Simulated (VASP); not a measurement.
Crystal: CaAl2Ge2.

```xyz
5
Lattice="2.1356 3.6375 -0.0141 -2.1255 3.6317 -0.0451 0.0536 -0.0591 7.2763" Properties=species:S:1:pos:R:3 pbc="T T T"
Ca    0.0631    7.1458   -0.0341
Al   -0.1032    2.4187    4.6297
Al    0.0843    4.8031    2.5656
Ge    0.0275    2.2096    1.9441
Ge    0.0868    4.8417    5.3969
```

Base run:

| Property | Result |
| --- | --- |
| Program | VASP 6.6.1 |
| Functional | PBEsol |
| Potentials or basis | VASP PAW PBE potentials, release 64 (Ca_sv, Al, Ge_d) |
| Cutoff | 500 eV |
| k mesh | 5 × 5 × 3, shifted |
| Occupations | fermi-dirac, width 0.0449 eV |
| Spin | no spin polarisation |

Its results: band gap on the k mesh zero (bands 22 and 23 overlap by 0.25 eV); pressure -2.5 GPa; largest force 1.290 eV/Å.

Question: The run is repeated on the same cell with these changes: functional from PBEsol to revPBE. What comes out?

Answer: Band gap on the k mesh zero (bands 22 and 23 overlap by 0.19 eV); pressure 0.6 GPa; largest force 1.362 eV/Å.

revPBE binds less tightly than PBEsol, so the same cell stands under more pressure.

Caveats: the PAW data sets were made with another functional, which shifts forces and pressure a little.

Wall time of the runs with 5 atoms in the input: PBEsol single point, 62 s; revPBE single point, 73 s. They ran on one MPI rank of Intel Xeon Platinum 8488C (Sapphire Rapids). Launch command: `mpirun -np 1 vasp_std > vasp.out`. This isn't a like-for-like benchmark. The hosts were shared with other jobs.
